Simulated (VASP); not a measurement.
# BeZnSe in VASP: a series of runs

BeZnSe is run at these levels: PBE; tasks: single point.

Everything below comes from runs of VASP 6.6.1. Logs are shortened: lines on timing, memory, paths and dates and some standing lists are left out, and cuts for length are marked.

### Step 1. The cell of the first run

Symmetry: P4/mmm, No. 123, tetragonal system. Conventional cell: a = 3.995 Å, b = 3.995 Å, c = 4.061 Å, α = 90.00°, β = 90.00°, γ = 90.00°. Be (site symmetry 4/mmm) has 2 Se at 2.03 Å within 2.7 Å. Zn (site symmetry 4/mmm) has 4 Se at 2.82 Å and 8 Be at 3.48 Å within 3.7 Å. Within 2.7 Å of Se (site symmetry 4/mmm) lie 2 Be at 2.03 Å.

The cell was generated, and may not be a known phase.

### Step 2. Single point, PBE

Input file INCAR:

```
PREC = Accurate
ENCUT = 600
EDIFF = 1E-6
ISMEAR = 0
SIGMA = 0.2
LREAL = F
LASPH = T
NELM = 120
ALGO = Normal
ISIF = 2
LWAVE = F
LCHARG = T
GGA = PE
LELF = T
LVHAR = T
NBANDS = 17
GGA_COMPAT = F
```

Input file KPOINTS:

```
regular mesh
0
Gamma
  6 6 5
```

Input file POSCAR:

```
BeZnSe
1.0
    3.9950178514      0.0000000000      0.0000000000
    0.0000000000      3.9950178514      0.0000000000
    0.0000000000      0.0000000000      4.0609842002
Be Zn Se
1 1 1
Direct
    0.5000000000      0.5000000000      0.5000000000
    0.0000000000      0.0000000000      0.0000000000
    0.5000000000      0.5000000000      0.0000000000
```

Potentials or basis: VASP PAW PBE potentials, release 64 (Be, Zn, Se).

Run with:

```
> cat potpaw_PBE.64/Be/POTCAR potpaw_PBE.64/Zn/POTCAR potpaw_PBE.64/Se/POTCAR > POTCAR
> mpirun -np 1 vasp_std > vasp.out
```

OUTCAR:

```text
PREC = Accurate
   ENCUT = 600
   EDIFF = 1E-6
   ISMEAR = 0
   LREAL = F
   LASPH = T
   NELM = 120
   ISIF = 2
   GGA = PE

 ion  position               nearest neighbor table
   1  0.500  0.500  0.500-   3 2.03   3 2.03
   2  0.000  0.000  0.000-   3 2.82   3 2.82   3 2.82   3 2.82
   3  0.500  0.500  0.000-   1 2.03   1 2.03   2 2.82   2 2.82   2 2.82   2 2.82

  LATTYP: Found a simple tetragonal cell.
 ALAT       =     3.9950178514
 C/A-ratio  =     1.0165121537

  Lattice vectors:

 A1 = (   3.9950178514,   0.0000000000,   0.0000000000)
 A2 = (   0.0000000000,   3.9950178514,   0.0000000000)
 A3 = (   0.0000000000,   0.0000000000,   4.0609842002)

Analysis of symmetry for initial positions (statically):
=====================================================================
 Subroutine PRICEL returns:
 Original cell was already a primitive cell.

 Routine SETGRP: Setting up the symmetry group for a
 simple tetragonal supercell.

 Subroutine GETGRP returns: Found 16 space group operations
 (whereof 16 operations were pure point group operations)
 out of a pool of 16 trial point group operations.

The static configuration has the point symmetry D_4h.

Analysis of symmetry for dynamics (positions and initial velocities):
=====================================================================
 Subroutine PRICEL returns:
 Original cell was already a primitive cell.

 Routine SETGRP: Setting up the symmetry group for a
 simple tetragonal supercell.

 Subroutine GETGRP returns: Found 16 space group operations
 (whereof 16 operations were pure point group operations)
 out of a pool of 16 trial point group operations.

The dynamic configuration has the point symmetry D_4h.

 Subroutine INISYM returns: Found 16 space group operations
 (whereof 16 operations are pure point group operations),
 and found     1 'primitive' translations

----------------------------------------------------------------------------------------

                                     Primitive cell

  volume of cell :      64.8140

  direct lattice vectors                    reciprocal lattice vectors
     3.995017851  0.000000000  0.000000000     0.250311773  0.000000000  0.000000000
     0.000000000  3.995017851  0.000000000     0.000000000  0.250311773  0.000000000
     0.000000000  0.000000000  4.060984200     0.000000000  0.000000000  0.246245725

  length of vectors
     3.995017851  3.995017851  4.060984200     0.250311773  0.250311773  0.246245725
[... 83 lines left out ...]
   EDIFF  = 0.1E-05   stopping-criterion for ELM
   LREAL  =      F    real-space projection
   EDIFFG = 0.1E-04   stopping-criterion for IOM
   NSW    =      0    number of steps for IOM
   IBRION =     -1    ionic relax: 0-MD 1-quasi-New 2-CG
   NFREE  =      0    steps in history (QN), initial steepest desc. (CG)
   ISIF   =      2    stress and relaxation
   ISYM   =      2    0-nonsym 1-usesym 2-fastsym
   POTIM  = 0.5000    time-step for ionic-motion
   TEBEG  =    0.0;   TEEND  =   0.0 temperature during run
   PSTRESS=    0.0 pullay stress
   NELECT =      20.0000    total number of electrons
   NUPDOWN=      -1.0000    fix difference up-down
   EMIN   =  10.00;   EMAX   =-10.00  energy-range for DOS
   EFERMI =   0.00;   METHOD = LEGACY
   ISMEAR =     0;   SIGMA  =   0.20  broadening in eV -4-tet -1-fermi 0-gaus
   EFERMI_NEDOS =   21; number of points for ismear=-14 and -15
   IALGO  =     38    algorithm
   IMIX   =      4    mixing-type and parameters
     AMIX     =   0.40;   BMIX     =  1.00
     AMIX_MAG =   1.60;   BMIX_MAG =  1.00
  volume/ion in A,a.u.               =      21.60       145.80
  Fermi-wavevector in a.u.,A,eV,Ry     =   1.106272  2.090551 16.651323  1.223838
  Thomas-Fermi vector in A             =   2.242771
   LORBIT       =      0    0 simple, 1 ext, 2 COOP (PROOUT), +10 PAW based schemes
   GGA     = PE    functional components
   LHFCALC =     F    Hartree Fock is set to
   AEXX    =    0.0000 exact exchange contribution
   IVDW    =     0    specifies the selected vdW correction
   LEPSILON=     F    determine dielectric tensor
   LRPA    =     F    only Hartree local field effects (RPA)
 non-spin polarized calculation
 Gauss-broadening in eV      SIGMA  =   0.20
  energy-cutoff  :      600.00
  volume of cell :       64.81
 maximum number of plane-waves:      2200
 NGX is ok and might be reduce to    32

 number of electron      20.0000019 magnetization

 Free energy of the ion-electron system (eV)
  ---------------------------------------------------
  ext. energy  EPLUGINS =         0.00000000
  ---------------------------------------------------
  free energy    TOTEN  =        -6.71190869 eV

  energy without entropy =       -6.67731903  energy(sigma->0) =       -6.69461386

 E-fermi :   2.9088     XC(G=0):  -8.9760

 val. band max:        2.8547631100   @ k =   0.5000   0.1667   0.2000
 cond. band min:       2.9222225704   @ k =   0.5000   0.0000   0.0000
 fundamental gap:      0.0674594604
 Fermi energy:         2.9087965481

 k-point     1 :       0.0000    0.0000    0.0000
  band No.  band energies     occupation
      1     -12.3024      2.00000
      2      -4.3605      2.00000
      3      -4.3201      2.00000
      4      -4.2732      2.00000
      5      -4.2247      2.00000
      6      -4.2247      2.00000
[... 457 lines left out ...]
      4      -4.5227      2.00000
      5      -4.2391      2.00000
      6      -4.2209      2.00000
[... 9 lines left out ...]
     16       8.8272      0.00000
     17       9.7464      0.00000

 [... further k-points ...]

------------------------ aborting loop because EDIFF is reached ----------------------------------------

  FORCE on cell =-STRESS in cart. coord.  units (eV):
  Direction    XX          YY          ZZ          XY          YZ          ZX
  --------------------------------------------------------------------------------------
  -------------------------------------------------------------------------------------
  Total        0.2187758      0.2187758      0.1364966      0.0000000      0.0000000      0.0000000
  in kB        5.4080544      5.4080544      3.3741451      0.0000000      0.0000000      0.0000000
  external PRESSURE =       4.7300846 kB  Pullay stress =       0.0000000 kB

 VOLUME and BASIS-vectors are now :
 -----------------------------------------------------------------------------
  energy-cutoff  :      600.00
  volume of cell :       64.81
      direct lattice vectors                 reciprocal lattice vectors
     3.995017851  0.000000000  0.000000000     0.250311773  0.000000000  0.000000000
     0.000000000  3.995017851  0.000000000     0.000000000  0.250311773  0.000000000
     0.000000000  0.000000000  4.060984200     0.000000000  0.000000000  0.246245725

 POSITION                                       TOTAL-FORCE (eV/Angst)
 -----------------------------------------------------------------------------------
      1.99751      1.99751      2.03049         0.000000      0.000000      0.000000
      0.00000      0.00000      0.00000         0.000000      0.000000      0.000000
      1.99751      1.99751      0.00000         0.000000      0.000000      0.000000
 -----------------------------------------------------------------------------------
    total drift:                                0.000000     -0.000000     -0.000000

  FREE ENERGIE OF THE ION-ELECTRON SYSTEM (eV)
  ---------------------------------------------------
  free  energy   TOTEN  =        -6.7119086945 eV

  energy  without entropy=       -6.6773190282  energy(sigma->0) =       -6.69461386
```

stdout:

```text
POSCAR found type information on POSCAR BeZnSe
 POSCAR found :  3 types and       3 ions
 scaLAPACK will be used
 LDA part: xc-table for (Slater+PW92), standard interpolation
 POSCAR, INCAR and KPOINTS ok, starting setup
 FFT: planning ... GRIDC
 FFT: planning ... GRID_SOFT
 FFT: planning ... GRID
 WAVECAR not read
 entering main loop
```

Run time: 24 s. Hardware: 1 thread of Intel Xeon (Emerald Rapids), shared host; peak memory 0.21 GiB.

What came out:

| Quantity | Value |
| --- | --- |
| Free energy | -6.7119 eV |
| Pressure | 0.5 GPa |
| Band gap on the k mesh | zero (bands 10 and 11 overlap by 0.94 eV) |

### Step 3. Single point, PBE

This run uses another cell than the first one, of 24.25 Å³/atom.

Input file INCAR:

```
SYSTEM = BeZnSe
  PREC = Accurate
  ENCUT = 600
  EDIFF = 1E-6
  ISMEAR = 0
  SIGMA = 0.2
  LREAL = .FALSE.
  LASPH = .TRUE.
  NELM = 120
  ALGO = Normal
  ISIF = 2
  LWAVE = .FALSE.
  LCHARG = .FALSE.
  GGA = PE
  NBANDS = 17
  GGA_COMPAT = .FALSE.
```

Input file KPOINTS:

```
regular mesh
0
G
  7 7 3
  0 0 0
```

Input file POSCAR:

```
BeZnSe
1.0
    3.2356662890      0.0000000000      0.0000000000
    0.0000000000      3.2356662890      0.0000000000
    0.0000000000      0.0000000000      6.9476110011
Be Zn Se
1 1 1
Direct
    0.5000000000      0.5000000000      0.0000000000
    0.0000000000      0.0000000000      0.5000000000
    0.0000000000      0.0000000000      0.0000000000
```

Potentials or basis: VASP PAW PBE potentials, release 64 (Be, Zn, Se).

Run with:

```
> cat potpaw_PBE.64/Be/POTCAR potpaw_PBE.64/Zn/POTCAR potpaw_PBE.64/Se/POTCAR > POTCAR
> mpirun -np 1 vasp_std > vasp.out
```

Wall time 25 s (1 thread of Intel Xeon 8481C, shared host); peak memory 0.21 GiB.

Results (log left out):

```yaml
Free_energy: -7.5833 eV
Pressure: 0.4 GPa
Band_gap_on_the_k_mesh: 0.23 eV
```

Stress tensor (GPa, compression positive):
```
0.45 0.00 0.00
0.00 0.45 0.00
0.00 0.00 0.18
```

Levels at points of the mesh, in eV from the valence-band top:
| k point | band 8 | band 9 | band 10 | band 11 | band 12 | band 13 |
| --- | --- | --- | --- | --- | --- | --- |
| (0.00, 0.00, 0.00) | -4.40 | -1.88 | -1.88 | 2.82 | 3.29 | 5.77 |

A k mesh can miss the band edges.

### Step 4. Single point, PBE

This run uses another cell than the first one, of 17.63 Å³/atom.

Input file INCAR:

```
PREC     = Accurate       # precision mode
ENCUT    = 600            # plane-wave cutoff, eV
EDIFF    = 1E-6           # SCF threshold, eV
ISMEAR   = 0              # smearing method
SIGMA    = 0.2            # smearing width, eV
LREAL    = F              # projectors in reciprocal space
LASPH    = T              # aspherical terms in the spheres
NELM     = 120            # most SCF steps
ALGO     = Normal         # electronic algorithm
ISIF     = 2              # what is computed and relaxed
LWAVE    = F              # write WAVECAR
LCHARG   = F              # write CHGCAR
GGA      = PE             # functional
NBANDS   = 17             # bands
GGA_COMPAT= F
```

Input file KPOINTS:

```
regular mesh
0
Gamma
  5 5 5
```

Input file POSCAR:

```
BeZnSe
1.0
    2.2355731663     -2.2365546910      0.0000000000
    2.2355731663      2.2365546910      0.0000000000
    0.0000000000      0.0000000000      5.2886181523
Be Zn Se
1 1 1
Direct
    0.0000000000      0.0000000000      0.0000000000
    0.5000000000      0.5000000000      0.0000000000
    0.5000000000      0.5000000000      0.5000000000
```

Run with:

```
> cat potpaw_PBE.64/Be/POTCAR potpaw_PBE.64/Zn/POTCAR potpaw_PBE.64/Se/POTCAR > POTCAR
> mpirun -np 1 vasp_std > vasp.out
```

Run time: 30 s. Hardware: 1 thread of Intel Xeon (Emerald Rapids), shared host; peak memory 0.2 GiB.

It converged, with:

```
Free energy            : -6.8827 eV
Pressure               : -0.1 GPa
Band gap on the k mesh : zero (bands 10 and 11 overlap by 2.33 eV)
```

Stress tensor (GPa, compression positive):
```
-0.07  0.00  0.00
 0.00 -0.12  0.00
 0.00  0.00 -0.25
```

Levels at points of the mesh, in eV from the Fermi level:
| k point | band 6 | band 7 | band 8 | band 9 | band 10 | band 11 | band 12 | band 13 | band 14 | band 15 |
| --- | --- | --- | --- | --- | --- | --- | --- | --- | --- | --- |
| (0.00, 0.00, 0.00) | -7.18 | -5.94 | -4.74 | 0.95 | 0.95 | 3.99 | 4.00 | 4.39 | 6.63 | 7.77 |

Caveat: the k points lie up to 0.40 Å⁻¹ apart, too coarse for converged energies and pressures of a metal.

### Step 5. Summary

| cell | k mesh | gap on the mesh (eV) | pressure (GPa) |
| --- | --- | --- | --- |
| a = 3.995, b = 3.995, c = 4.061 Å, 3 atoms, atomic positions A | 6 × 6 × 5 | none | 0.5 |
| a = 3.236, b = 3.236, c = 6.948 Å, 3 atoms, atomic positions B | 7 × 7 × 3 | 0.23 | 0.4 |
| a = 3.162, b = 3.162, c = 5.289 Å, 3 atoms, atomic positions C | 5 × 5 × 5 | none | -0.1 |

Alike in all rows: task single point; level PBE; potentials or basis VASP PAW PBE potentials, release 64 (Be, Zn, Se); no spin polarisation; cutoff (eV) 600; smearing gaussian 0.2 eV.

Caveats: some runs use coarse meshes.

Absolute energies hang on the potentials; compare differences alone.

The gap in the log of VASP goes by the Fermi energy; the results here count the filled bands.